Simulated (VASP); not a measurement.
CoO: single point with PBE

Crystal: CoO.

```xyz
2
Lattice="0.0000 2.0232 2.0232 2.0232 0.0000 2.0232 2.0232 2.0232 0.0000" Properties=species:S:1:pos:R:3 pbc="T T T"
Co    0.0000    0.0000    0.0000
O     2.0232    2.0232    2.0232
```

This cell differs from its parent crystal: volume scaled by 0.960.

```yaml
Program: VASP 6.6.1
Task: single point
Functional: PBE
Potentials_or_basis: VASP PAW PBE potentials, release 64 (Co, O)
Cutoff: 520 eV
k_mesh: 14 × 14 × 14
Occupations: gaussian, width 0.05 eV
Spin: no spin polarisation
```

The pressure is 10.3 GPa.

Levels at points of the mesh, in eV from the Fermi level:
```
           k point  band 4  band 5  band 6  band 7  band 8  band 9  band 10  band 11  band 12  band 13
(0.00, 0.00, 0.00)   -4.05   -1.89   -1.89   -1.89   -1.39   -1.39     2.13    17.43    19.85    19.85
(0.50, 0.00, 0.00)   -6.54   -0.71   -0.71   -0.34    1.87    1.87     5.62    11.07    14.89    14.89
(0.50, 0.50, 0.00)   -5.40   -3.28   -0.83   -0.34   -0.34   -0.06     7.55    10.85    13.08    17.90
```

Wall time 16 s on 1 thread of Intel(R) Xeon(R) Platinum 8488C (Sapphire Rapids), on a shared host, peak memory 0.16 GiB.

Caveat: an odd number of electrons without spin polarisation forces a metal; a magnetic or distorted state may lie lower; the run has no spin polarisation; semilocal functionals often make such compounds metallic where correlation or magnetic order opens a gap, which also shifts bond lengths. Spin polarisation is off, so any magnetic state and its effect on volume and gap are missing.
